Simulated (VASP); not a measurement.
# Al16N16F (a cell with a defect) in VASP: single point with PBE

Aim: the single point of Al16N16F (a cell with a defect) with PBE.

Program: VASP 6.6.1. These are calculated values, not measurements. Logs are shortened: lines on timing, memory, paths and dates and some standing lists are left out, and cuts for length are marked.

### 1 The cell of the first run

The cell holds a defect, 33 atoms: a = 6.260 Å, b = 6.260 Å, c = 10.035 Å, α = 90.00°, β = 90.00°, γ = 120.00°.

### 2 Single point, PBE, collinear spin

The input, INCAR:

```
ALGO = Normal
EDIFF = 1E-6
ENCUT = 520
GGA = PE
GGA_COMPAT = False
ISIF = 2
ISMEAR = -1
ISPIN = 2
LASPH = True
LCHARG = True
LELF = True
LORBIT = 11
LREAL = Auto
LVHAR = True
LWAVE = False
MAGMOM = 0 0 0 0 0 0 0 0 0 0 0 0 0.01 0 0 0 0 0 0 0 0 0.45 0 0 0 0 0 0 0 0.25 0 0 0.16
NBANDS = 94
NELM = 200
NUPDOWN = 1.0
PREC = Accurate
SIGMA = 0.01
```

The input, KPOINTS:

```
k-points
0
Gamma
  1 1 1
```

The input, POSCAR:

```
Al16N16F
1.0
    6.2595139100      0.0000000600      0.0000000000
   -3.1297570100      5.4208980300      0.0000000000
    0.0000000000      0.0000000000     10.0348065900
Al N F
16 16 1
Direct
    0.3430711671      0.1706412802      0.2468742150
    0.1600050698      0.3286580896      0.4985649654
    0.3331216174      0.1731493518      0.7478410204
    0.1689145847      0.3391056205      0.9977369180
    0.3225348770      0.6570732305      0.2537972184
    0.1559113859      0.8354813106      0.5026023127
    0.3287725354      0.6636905842      0.7438712379
    0.1830145517      0.8431335479      0.9812741194
    0.8329377506      0.1656168305      0.2479334283
    0.6617457751      0.3258926751      0.5075436138
    0.8311386979      0.1672929365      0.7536782032
    0.6709087471      0.3437882339      0.9995597733
    0.7671860218      0.6448674988      0.2709649634
    0.6555895996      0.8353221063      0.5053241390
    0.8304584421      0.6692734174      0.7496353749
    0.6605947075      0.8322015901      0.9979262590
    0.3373519180      0.1695997554      0.4459288737
    0.1682339997      0.3385007391      0.1903872270
    0.3397829561      0.1813920819      0.9370219461
    0.1593945704      0.3301666957      0.6888934967
    0.3190392252      0.6661892478      0.4451028488
    0.2823760112      0.8785000118      0.1578515725
    0.3354218968      0.6620635474      0.9295598192
    0.1640840918      0.8371642420      0.6947168276
    0.8279670484      0.1630478835      0.4414958037
    0.6825888312      0.3541330142      0.1955800525
    0.8314020553      0.1686832966      0.9485551031
    0.6675971690      0.3339795270      0.6986452541
    0.8110145917      0.6556985451      0.4594483171
    0.6417830840      0.8298414648      0.1906817020
    0.8417838928      0.6777142697      0.9437888927
    0.6627960704      0.8364036614      0.6947909696
    0.0243163071     -0.0728288928      0.2694427616
```

Potentials or basis: VASP PAW PBE potentials, release 64 (Al, N, F).

The run is started by

```console
> cat potpaw_PBE.64/Al/POTCAR potpaw_PBE.64/N/POTCAR potpaw_PBE.64/F/POTCAR > POTCAR
> mpirun -np 1 vasp_gam > vasp.out
```

OUTCAR:

```text
EDIFF = 1E-6
   ENCUT = 520
   GGA = PE
   ISIF = 2
   ISMEAR = -1
   ISPIN = 2
   LASPH = True
   LORBIT = 11
   LREAL = Auto
   NELM = 200
   NUPDOWN = 1.0
   PREC = Accurate

 ion  position               nearest neighbor table
   1  0.343  0.171  0.247-  33 1.82  22 1.90  26 1.91  18 1.94  17 2.00  13 2.84  12 3.05   9 3.08
                             5 3.11   4 3.11   2 3.13  10 3.13   6 3.15   5 3.15   9 3.18   8 3.20
   2  0.160  0.329  0.499-  25 1.89  17 1.90  21 1.91  20 1.91   5 3.03   7 3.06   3 3.07   6 3.07
                             9 3.08  10 3.11  11 3.12  14 3.12   1 3.13  14 3.14  10 3.15   6 3.19
   3  0.333  0.173  0.748-  28 1.88  20 1.89  24 1.90  19 1.90   8 2.95  10 3.00   6 3.07   2 3.07
                             4 3.08   7 3.08  15 3.11  12 3.12  11 3.12  11 3.14  15 3.15   7 3.18
   4  0.169  0.339  0.998-  23 1.88  19 1.88  27 1.90  18 1.93  11 3.06   3 3.08  16 3.08   5 3.09
                             7 3.10   9 3.10   1 3.11   8 3.12  12 3.13  12 3.13   8 3.15  16 3.18
   5  0.323  0.657  0.254-  22 1.81  18 1.84  30 1.84  21 1.92  13 2.83   2 3.03   9 3.07   4 3.09
                            14 3.10   1 3.11   6 3.12   1 3.15  16 3.15   9 3.19   8 3.26
   6  0.156  0.835  0.503-  21 1.89  17 1.90  29 1.92  24 1.93  15 3.04   7 3.06   3 3.07   2 3.07
                            10 3.12   5 3.12  14 3.13  14 3.13  13 3.14  10 3.14   1 3.15   2 3.19
   7  0.329  0.664  0.744-  23 1.86  32 1.88  20 1.89  24 1.90   8 2.97  14 2.98   6 3.06   2 3.06
                             3 3.08   4 3.10  11 3.11  16 3.12  15 3.12  15 3.14  11 3.15   3 3.18
   8  0.183  0.843  0.981-  22 1.85  23 1.88  31 1.89  19 1.89   3 2.95   7 2.97  15 3.01  16 3.03
                            12 3.10   4 3.12   4 3.15  12 3.17   1 3.20  16 3.24   5 3.26
   9  0.833  0.166  0.248-  18 1.91  30 1.91  26 1.91  25 1.94  33 2.34   5 3.07   2 3.08   1 3.08
                            13 3.08  16 3.09  12 3.10   4 3.10  14 3.14  10 3.16   1 3.18   5 3.19
  10  0.662  0.326  0.508-  29 1.85  17 1.86  25 1.90  28 1.92  13 2.96   3 3.00  11 3.04  14 3.05
                            15 3.06   2 3.11   6 3.12   1 3.13   6 3.14   2 3.15   9 3.16  14 3.21
  11  0.831  0.167  0.754-  28 1.87  32 1.89  20 1.89  27 1.96  10 3.04  16 3.05   4 3.06  12 3.07
                            14 3.07   7 3.11  15 3.12   2 3.12   3 3.12   3 3.14  15 3.14   7 3.15
  12  0.671  0.344  1.000-  27 1.89  31 1.89  19 1.90  26 1.97   1 3.05  15 3.07  11 3.07  16 3.09
                             8 3.10   9 3.10   3 3.12   4 3.13   4 3.13  16 3.17   8 3.17  13 3.19
  13  0.767  0.645  0.271-  33 1.69  26 1.79  30 1.87  29 1.91   5 2.83   1 2.84  14 2.88  10 2.96
                             9 3.08   6 3.14  16 3.18  12 3.19   9 3.23
  14  0.656  0.835  0.505-  29 1.88  25 1.89  32 1.90  21 1.92  13 2.88   7 2.98  10 3.05  15 3.07
                            11 3.07   5 3.10   2 3.12   6 3.13   6 3.13   2 3.14   9 3.14  10 3.21
  15  0.830  0.669  0.750-  28 1.89  24 1.89  32 1.90  31 1.95   8 3.01   6 3.04  10 3.06  12 3.07
                            14 3.07  16 3.08   3 3.11  11 3.12   7 3.12   7 3.14  11 3.14   3 3.15
  16  0.661  0.832  0.998-  27 1.89  23 1.89  31 1.90  30 1.94   8 3.03  11 3.05  15 3.08   4 3.08
                            12 3.09   9 3.09   7 3.12   5 3.15  12 3.17   4 3.18  13 3.18   8 3.24
  17  0.337  0.170  0.446-  10 1.86   2 1.90   6 1.90   1 2.00
  18  0.168  0.339  0.190-   5 1.84   9 1.91   4 1.93   1 1.94
[... 266 lines left out ...]
      4      -7.9105      1.00000
      5      -7.0532      1.00000
      6      -7.0066      1.00000
[... 71 lines left out ...]
     78      12.1276      0.00000
     79      12.2608      0.00000
 Fermi energy:         6.7085913326

 spin component 2

 k-point     1 :       0.0000    0.0000    0.0000
  band No.  band energies     occupation
      1     -18.5243      1.00000
      2      -8.7877      1.00000
      3      -7.9849      1.00000
      4      -7.8795      1.00000
      5      -7.0061      1.00000
      6      -6.9383      1.00000
[... 71 lines left out ...]
     78      12.1379      0.00000
     79      12.2806      0.00000
 [bands above 79 left out]

------------------------ aborting loop because EDIFF is reached ----------------------------------------

  FORCE on cell =-STRESS in cart. coord.  units (eV):
  Direction    XX          YY          ZZ          XY          YZ          ZX
  --------------------------------------------------------------------------------------
  -------------------------------------------------------------------------------------
  Total       26.7099395     25.5166347     -5.2466526      3.2498187     -3.3127200     -3.1742258
  in kB      125.6789753    120.0640873    -24.6872114     15.2914569    -15.5874277    -14.9357674
  external PRESSURE =      73.6852837 kB  Pullay stress =       0.0000000 kB

 VOLUME and BASIS-vectors are now :
 -----------------------------------------------------------------------------
  energy-cutoff  :      520.00
  volume of cell :      340.50
      direct lattice vectors                 reciprocal lattice vectors
     6.259513910  0.000000060  0.000000000     0.159756813  0.092235641  0.000000000
    -3.129757010  5.420898030  0.000000000    -0.000000002  0.184471279  0.000000000
     0.000000000  0.000000000 10.034806590     0.000000000  0.000000000  0.099653141

 POSITION                                       TOTAL-FORCE (eV/Angst)
 -----------------------------------------------------------------------------------
      1.61339      0.92503      2.47733         0.006218      0.008292      0.005161
     -0.02707      1.78162      5.00300         0.000689      0.008458     -0.022351
      1.54326      0.93863      7.50444         0.000476      0.007883     -0.021081
     -0.00400      1.83826     10.01210         0.006106      0.006750     -0.018735
     -0.03757      3.56193      2.54681         0.002240      0.014861     -0.045136
     -1.63892      4.52906      5.04352        -0.018288     -0.007484     -0.010762
[... 25 lines left out ...]
      1.53104      4.53406      6.97209        -0.008029      0.002288     -0.005251
     -2.74961      5.02610      2.70381         0.067233      0.086319      0.404880
 -----------------------------------------------------------------------------------
    total drift:                               -0.006434     -0.008654     -0.001907

  FREE ENERGIE OF THE ION-ELECTRON SYSTEM (eV)
  ---------------------------------------------------
  free  energy   TOTEN  =      -229.4355104316 eV

  energy  without entropy=     -229.4355104316  energy(sigma->0) =     -229.43551043

 total charge

# of ion       s       p       d       tot
------------------------------------------
    1        0.329   0.434   0.000   0.763
    2        0.339   0.443   0.000   0.782
    3        0.342   0.450   0.000   0.792
    4        0.341   0.442   0.000   0.782
    5        0.378   0.486   0.000   0.864
    6        0.336   0.435   0.000   0.771
[... 25 lines left out ...]
   32        1.196   2.695   0.000   3.892
   33        1.759   4.481   0.000   6.240
--------------------------------------------------
tot         26.490  54.422   0.000  80.912

 magnetization (x)

# of ion       s       p       d       tot
------------------------------------------
    1       -0.000  -0.001   0.000  -0.001
    2       -0.000   0.000   0.000   0.000
    3       -0.000  -0.000   0.000  -0.000
    4        0.000   0.000   0.000   0.001
    5       -0.002  -0.004   0.000  -0.006
    6        0.000   0.000   0.000   0.000
[... 25 lines left out ...]
   32       -0.000  -0.000   0.000  -0.000
   33        0.001   0.071   0.000   0.072
--------------------------------------------------
tot          0.032   0.694   0.000   0.726
```

OSZICAR:

```text
N       E                     dE             d eps       ncg     rms          rms(c)
DAV:   1     0.965941963931E+03    0.96594E+03   -0.73236E+04   376   0.138E+03
DAV:   2    -0.171495625809E+03   -0.11374E+04   -0.10648E+04   498   0.315E+02
DAV:   3    -0.269683856912E+03   -0.98188E+02   -0.97146E+02   448   0.967E+01
DAV:   4    -0.271390859305E+03   -0.17070E+01   -0.17023E+01   448   0.142E+01
DAV:   5    -0.271418281743E+03   -0.27422E-01   -0.27400E-01   464   0.177E+00    0.360E+01
DAV:   6    -0.229300849521E+03    0.42117E+02   -0.16175E+02   448   0.347E+01    0.126E+01
DAV:   7    -0.229510281405E+03   -0.20943E+00   -0.92426E+00   424   0.809E+00    0.890E+00
DAV:   8    -0.229428089826E+03    0.82192E-01   -0.12471E+00   424   0.453E+00    0.271E+00
DAV:   9    -0.229438311612E+03   -0.10222E-01   -0.25016E-01   440   0.210E+00    0.122E+00
DAV:  10    -0.229430430493E+03    0.78811E-02   -0.93479E-02   448   0.105E+00    0.615E-01
DAV:  11    -0.229433371658E+03   -0.29412E-02   -0.89038E-03   424   0.346E-01    0.317E-01
DAV:  12    -0.229435104218E+03   -0.17326E-02   -0.21957E-03   424   0.162E-01    0.156E-01
DAV:  13    -0.229435423472E+03   -0.31925E-03   -0.62194E-04   448   0.111E-01    0.471E-02
DAV:  14    -0.229435498542E+03   -0.75070E-04   -0.24749E-04   424   0.542E-02    0.210E-02
DAV:  15    -0.229435503831E+03   -0.52892E-05   -0.17089E-05   488   0.177E-02    0.125E-02
DAV:  16    -0.229435509201E+03   -0.53691E-05   -0.77408E-06   400   0.952E-03    0.549E-03
DAV:  17    -0.229435510241E+03   -0.10404E-05   -0.10039E-06   288   0.402E-03    0.206E-03
DAV:  18    -0.229435510432E+03   -0.19062E-06   -0.21201E-07   224   0.185E-03
   1 F= -.22943551E+03 E0= -.22943551E+03  d E =-.177773E-12  mag=     1.0000
```

stdout:

```text
POSCAR found type information on POSCAR AlN F
 POSCAR found :  3 types and      33 ions
 scaLAPACK will be used
 LDA part: xc-table for (Slater+PW92), standard interpolation
 POSCAR, INCAR and KPOINTS ok, starting setup
 FFT: planning ... GRIDC
 FFT: planning ... GRID_SOFT
 FFT: planning ... GRID
 WAVECAR not read
 entering main loop
```

Run time: 2.9 min. Hardware: 1 thread of Intel Xeon 8481C, shared host; peak memory 0.56 GiB.

Results:

```
Free energy                                           : -229.4355 eV
Pressure                                              : 7.4 GPa
Largest force                                         : 0.419 eV/Å
Net moment                                            : 1.00 μB per cell
Site moments                                          : Al -0.00, +0.00, -0.01, +0.01 (each value once); N -0.00, +0.00, +0.49, +0.01, +0.14 (each value once); F +0.07 μB
Valence electrons inside the program's atomic spheres : Al 0.76, 0.78, 0.79, 0.86, 0.77, 0.80, 0.75, 0.81, 0.84 (each value once); N 3.87, 3.88, 3.89, 3.80, 3.91, 3.90 (each value once); F 6.24
```

Forces in eV/Å, atoms in the order of the input:
```
Al   0.006  0.008  0.005
Al   0.001  0.008 -0.022
Al   0.000  0.008 -0.021
Al   0.006  0.007 -0.019
Al   0.002  0.015 -0.045
Al  -0.018 -0.007 -0.011
Al  -0.006  0.002 -0.011
Al  -0.006  0.002 -0.054
Al   0.032 -0.019 -0.014
Al   0.009 -0.020  0.017
Al   0.002  0.003 -0.003
Al   0.004  0.000 -0.008
Al  -0.077 -0.080  0.050
Al  -0.006 -0.008 -0.006
Al  -0.004  0.000 -0.015
Al  -0.001  0.006 -0.017
N    0.012  0.008  0.008
N    0.011  0.012 -0.028
N    0.002  0.010 -0.028
N    0.002  0.011 -0.021
N   -0.021  0.009 -0.052
N   -0.069 -0.004 -0.055
N    0.000  0.005 -0.016
N   -0.005  0.002 -0.008
N    0.008 -0.009 -0.008
N    0.029 -0.022 -0.019
N    0.008  0.003 -0.010
N    0.010 -0.004  0.012
N   -0.027 -0.038  0.038
N    0.034 -0.007 -0.040
N    0.003  0.012  0.002
N   -0.008  0.002 -0.005
F    0.067  0.086  0.405
```

Caveat: the k points lie up to 1.16 Å⁻¹ apart, too coarse for converged energies, forces and pressures; the total moment is fixed, so each spin has its own Fermi level and the state may be an excited one.
